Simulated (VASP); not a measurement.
# V (Fm-3m) in VASP: further runs, part 2 of 3

VASP 6.6.1. Earlier steps stand in the parts before.

## (3) Single point, PBE, collinear spin, ferromagnetic start (volume scaled by 0.975)

Contents of INCAR:

```
SYSTEM = V
PREC = Accurate
ENCUT = 520
EDIFF = 1E-6
ISMEAR = -1
SIGMA = 0.05
LREAL = .False.
LASPH = .True.
NELM = 150
ALGO = Normal
ISIF = 2
LWAVE = .False.
LCHARG = .False.
ISPIN = 2
MAGMOM = 1.5
LORBIT = 11
LMAXMIX = 4
GGA = PE
NBANDS = 16
```

Contents of KPOINTS:

```
Automatic mesh
0
Gamma
  19 19 19
  0 0 0
```

Contents of POSCAR:

```
V
1.0
    0.0000000000      1.8922515608      1.8922515608
    1.8922515608      0.0000000000      1.8922515608
    1.8922515608      1.8922515608      0.0000000000
V
1
Direct
    0.0000000000      0.0000000000      0.0000000000
```

Potentials or basis: VASP PAW PBE potentials, release 64 (V_sv).

Run with:

```
$ cat potpaw_PBE.64/V_sv/POTCAR > POTCAR
$ mpirun -np 1 vasp_std > vasp.out
```

OUTCAR:

```text
SYSTEM = V
   PREC = Accurate
   ENCUT = 520
   EDIFF = 1E-6
   ISMEAR = -1
   LREAL = .False.
   LASPH = .True.
   NELM = 150
   ISIF = 2
   ISPIN = 2
   LORBIT = 11
   GGA = PE

 ion  position               nearest neighbor table
   1  0.000  0.000  0.000-

  LATTYP: Found a face centered cubic cell.
 ALAT       =     3.7845031216

  Lattice vectors:

 A1 = (   0.0000000000,   1.8922515608,   1.8922515608)
 A2 = (   1.8922515608,   0.0000000000,   1.8922515608)
 A3 = (   1.8922515608,   1.8922515608,   0.0000000000)

Analysis of symmetry for initial positions (statically):
=====================================================================
 Subroutine PRICEL returns:
 Original cell was already a primitive cell.

 Routine SETGRP: Setting up the symmetry group for a
 face centered cubic supercell.

 Subroutine GETGRP returns: Found 48 space group operations
 (whereof 48 operations were pure point group operations)
 out of a pool of 48 trial point group operations.

The static configuration has the point symmetry O_h .

Analysis of symmetry for dynamics (positions and initial velocities):
=====================================================================
 Subroutine PRICEL returns:
 Original cell was already a primitive cell.

 Routine SETGRP: Setting up the symmetry group for a
 face centered cubic supercell.

 Subroutine GETGRP returns: Found 48 space group operations
 (whereof 48 operations were pure point group operations)
 out of a pool of 48 trial point group operations.

The dynamic configuration has the point symmetry O_h .

Analysis of structural, dynamic, and magnetic symmetry:
=====================================================================
 Subroutine PRICEL returns:
 Original cell was already a primitive cell.

 Routine SETGRP: Setting up the symmetry group for a
 face centered cubic supercell.

 Subroutine GETGRP returns: Found 48 space group operations
 (whereof 48 operations were pure point group operations)
 out of a pool of 48 trial point group operations.

The overall configuration has the point symmetry O_h .

 Subroutine INISYM returns: Found 48 space group operations
 (whereof 48 operations are pure point group operations),
 and found     1 'primitive' translations

----------------------------------------------------------------------------------------

                                     Primitive cell

  volume of cell :      13.5509

  direct lattice vectors                    reciprocal lattice vectors
     0.000000000  1.892251561  1.892251561    -0.264235480  0.264235480  0.264235480
     1.892251561  0.000000000  1.892251561     0.264235480 -0.264235480  0.264235480
     1.892251561  1.892251561  0.000000000     0.264235480  0.264235480 -0.264235480

  length of vectors
     2.676047821  2.676047821  2.676047821     0.457669277  0.457669277  0.457669277

  position of ions in fractional coordinates (direct lattice)
     0.000000000  0.000000000  0.000000000

  ion indices of the primitive-cell ions
   primitive index   ion index
                 1           1

----------------------------------------------------------------------------------------

 KPOINTS: Automatic mesh

Automatic generation of k-mesh.
[... 49 lines left out ...]
   number of dos      NEDOS =    301   number of ions     NIONS =      1
   total plane-waves  NPLWV =   8000
   dimension x,y,z NGX =    20 NGY =   20 NGZ =   20
   dimension x,y,z NGXF=    40 NGYF=   40 NGZF=   40
   ions per type =               1
   NGX,Y,Z   is equivalent  to a cutoff of  12.42, 12.42, 12.42 a.u.
   NGXF,Y,Z  is equivalent  to a cutoff of  24.85, 24.85, 24.85 a.u.
 SYSTEM =  V
   PREC   = accura    normal or accurate (medium, high low for compatibility)
   ISTART =      0    job   : 0-new  1-cont  2-samecut
   ICHARG =      2    charge: 1-file 2-atom 10-const
   ISPIN  =      2    spin polarized calculation?
   LNONCOLLINEAR =      F non collinear calculations
   LSORBIT =      F    spin-orbit coupling
   LASPH  =      T    aspherical Exc in radial PAW
   ENCUT  =  520.0 eV  38.22 Ry    6.18 a.u.   4.98  4.98  4.98*2*pi/ulx,y,z
   NELM   =    150;   NELMIN=  2; NELMDL= -5     # of ELM steps
   EDIFF  = 0.1E-05   stopping-criterion for ELM
   LREAL  =      F    real-space projection
   EDIFFG = 0.1E-04   stopping-criterion for IOM
   NSW    =      0    number of steps for IOM
   IBRION =     -1    ionic relax: 0-MD 1-quasi-New 2-CG
   NFREE  =      0    steps in history (QN), initial steepest desc. (CG)
   ISIF   =      2    stress and relaxation
   ISYM   =      2    0-nonsym 1-usesym 2-fastsym
   POTIM  = 0.5000    time-step for ionic-motion
   TEBEG  =    0.0;   TEEND  =   0.0 temperature during run
   PSTRESS=    0.0 pullay stress
   NELECT =      13.0000    total number of electrons
   NUPDOWN=      -1.0000    fix difference up-down
   EMIN   =  10.00;   EMAX   =-10.00  energy-range for DOS
   EFERMI =   0.00;   METHOD = LEGACY
   ISMEAR =    -1;   SIGMA  =   0.05  broadening in eV -4-tet -1-fermi 0-gaus
   EFERMI_NEDOS =   21; number of points for ismear=-14 and -15
   IALGO  =     38    algorithm
   IMIX   =      4    mixing-type and parameters
     AMIX     =   0.40;   BMIX     =  1.00
     AMIX_MAG =   1.60;   BMIX_MAG =  1.00
  volume/ion in A,a.u.               =      13.55        91.45
  Fermi-wavevector in a.u.,A,eV,Ry     =   1.614608  3.051167 35.469827  2.606959
  Thomas-Fermi vector in A             =   2.709489
   LORBIT       =     11    0 simple, 1 ext, 2 COOP (PROOUT), +10 PAW based schemes
   GGA     = PE    functional components
   LHFCALC =     F    Hartree Fock is set to
   AEXX    =    0.0000 exact exchange contribution
   IVDW    =     0    specifies the selected vdW correction
   LEPSILON=     F    determine dielectric tensor
   LRPA    =     F    only Hartree local field effects (RPA)
 spin polarized calculation
  energy-cutoff  :      520.00
  volume of cell :       13.55
 maximum number of plane-waves:       376
   NGX =  9   NGY =  9   NGZ =  9

 number of electron      13.0000008 magnetization      -0.0042578

 number of electron      13.0000008 magnetization       0.0011224

 Free energy of the ion-electron system (eV)
  ---------------------------------------------------
  ext. energy  EPLUGINS =         0.00000000
  ---------------------------------------------------
  free energy    TOTEN  =        -8.75113557 eV

  energy without entropy =       -8.73732118  energy(sigma->0) =       -8.74422838

 E-fermi :   9.9542     XC(G=0): -12.8748

 val. band max:        9.9515011791   @ k =  -0.4211   0.3684   0.1053
 cond. band min:       9.9558691128   @ k =  -0.0526   0.0526   0.0000
 fundamental gap:      0.0043679337
 Fermi energy:         9.9541955900

 spin component 1

 k-point     1 :       0.0000    0.0000    0.0000
  band No.  band energies     occupation
      1     -54.1004      1.00000
      2     -27.4185      1.00000
      3     -27.4185      1.00000
      4     -27.4185      1.00000
      5       3.0612      1.00000
      6      10.1152      0.03840
[... 435 lines left out ...]
      5       5.5669      1.00000
      6       9.2990      1.00000
[... 8 lines left out ...]
     15      35.8587      0.00000
     16      35.9714      0.00000

 [... further k-points ...]

 spin component 2

 k-point     1 :       0.0000    0.0000    0.0000
  band No.  band energies     occupation
      1     -54.0993      1.00000
      2     -27.4175      1.00000
      3     -27.4175      1.00000
      4     -27.4175      1.00000
      5       3.0617      1.00000
      6      10.1161      0.03773
[... 435 lines left out ...]
      5       5.5675      1.00000
      6       9.2999      1.00000
[... 8 lines left out ...]
     15      35.8593      0.00000
     16      35.9719      0.00000

 [... further k-points ...]
[... 5 lines left out ...]
  --------------------------------------------------------------------------------------
  -------------------------------------------------------------------------------------
  Total        0.4183987      0.4183987      0.4183987      0.0000000      0.0000000      0.0000000
  in kB       49.4691343     49.4691343     49.4691343      0.0000000      0.0000000      0.0000000
  external PRESSURE =      49.4691343 kB  Pullay stress =       0.0000000 kB

 VOLUME and BASIS-vectors are now :
 -----------------------------------------------------------------------------
  energy-cutoff  :      520.00
  volume of cell :       13.55
      direct lattice vectors                 reciprocal lattice vectors
     0.000000000  1.892251561  1.892251561    -0.264235480  0.264235480  0.264235480
     1.892251561  0.000000000  1.892251561     0.264235480 -0.264235480  0.264235480
     1.892251561  1.892251561  0.000000000     0.264235480  0.264235480 -0.264235480

 POSITION                                       TOTAL-FORCE (eV/Angst)
 -----------------------------------------------------------------------------------
      0.00000      0.00000      0.00000        -0.000000     -0.000000     -0.000000
 -----------------------------------------------------------------------------------
    total drift:                                0.000000      0.000000      0.000000

  FREE ENERGIE OF THE ION-ELECTRON SYSTEM (eV)
  ---------------------------------------------------
  free  energy   TOTEN  =        -8.7511355726 eV

  energy  without entropy=       -8.7373211815  energy(sigma->0) =       -8.74422838

 total charge

# of ion       s       p       d       tot
------------------------------------------
    1        2.349   6.233   3.050  11.632

 magnetization (x)

# of ion       s       p       d       tot
------------------------------------------
    1        0.000   0.000   0.001   0.001
```

OSZICAR:

```text
N       E                     dE             d eps       ncg     rms          rms(c)
DAV:   1     0.937924615344E+02    0.93792E+02   -0.64986E+03 14192   0.890E+02
DAV:   2    -0.827388020150E+01   -0.10207E+03   -0.98049E+02 15408   0.272E+02
DAV:   3    -0.981392455403E+01   -0.15400E+01   -0.15383E+01 16280   0.363E+01
DAV:   4    -0.981994579608E+01   -0.60212E-02   -0.60211E-02 16744   0.239E+00
DAV:   5    -0.981999862052E+01   -0.52824E-04   -0.52824E-04 16520   0.209E-01    0.187E+01
DAV:   6    -0.875792228123E+01    0.10621E+01   -0.17178E+00 14368   0.210E+01    0.236E+00
DAV:   7    -0.875335706332E+01    0.45652E-02   -0.53235E-02 15776   0.264E+00    0.174E+00
DAV:   8    -0.875386963106E+01   -0.51257E-03   -0.57347E-03 15016   0.868E-01    0.848E-01
DAV:   9    -0.875063756669E+01    0.32321E-02   -0.20084E-03 16688   0.524E-01    0.235E-01
DAV:  10    -0.875111344857E+01   -0.47588E-03   -0.54381E-04 15224   0.252E-01    0.372E-02
DAV:  11    -0.875113348143E+01   -0.20033E-04   -0.12548E-05 15568   0.383E-02    0.183E-02
DAV:  12    -0.875113551556E+01   -0.20341E-05   -0.39012E-06 15376   0.232E-02    0.539E-03
DAV:  13    -0.875113557260E+01   -0.57048E-07   -0.42154E-07 10568   0.613E-03
   1 F= -.87511356E+01 E0= -.87442284E+01  d E =-.138144E-01  mag=     0.0002
```

Run time: 32 s. Hardware: 1 thread of Intel Xeon 6975P-C (Granite Rapids), shared host; peak memory 0.18 GiB.

Results:

```
Free energy                                           : -8.7511 eV
Pressure                                              : 4.9 GPa
Net moment                                            : 0.00 μB per cell
Valence electrons inside the program's atomic spheres : V 11.63
```

Caveat: the cell differs from its parent crystal (volume scaled by 0.975).

## (4) Single point, PBE, collinear spin, ferromagnetic start

This run uses another cell than the first one, of 13.90 Å³/atom, 1.053 times its volume.

INCAR is that of step 3.

Contents of KPOINTS:

```
regular mesh
0
Gamma
  19 19 19
  0 0 0
```

Contents of POSCAR:

```
V
1.0
    0.0000000000      1.9082883556      1.9082883556
    1.9082883556      0.0000000000      1.9082883556
    1.9082883556      1.9082883556      0.0000000000
V
1
Direct
    0.0000000000      0.0000000000      0.0000000000
```

Run with:

```
$ cat potpaw_PBE.64/V_sv/POTCAR > POTCAR
$ mpirun -np 1 vasp_std > vasp.out
```

It took 32 s on 1 thread of Intel Xeon 6975P-C (Granite Rapids), shared host; peak memory 0.18 GiB.

The run converged. Its results:

| Quantity | Value |
| --- | --- |
| Free energy | -8.7568 eV |
| Pressure | 0.2 GPa |
| Net moment | 0.00 μB per cell |
| Valence electrons inside the program's atomic spheres | V 11.59 |

Levels at points of the mesh, in eV from the Fermi level:
Spin up:
```csv
k point,band 2,band 3,band 4,band 5,band 6,band 7,band 8,band 9,band 10,band 11
"(0.00, 0.00, 0.00)",-37.43,-37.43,-37.43,-6.82,0.16,0.16,0.16,1.90,1.90,17.63
```
Spin down:
```tsv
k point	band 4	band 5	band 6	band 7	band 8	band 9
(0.00, 0.00, 0.00)	-37.43	-6.82	0.17	0.17	0.17	1.90
```

[end of part 2 of 3]
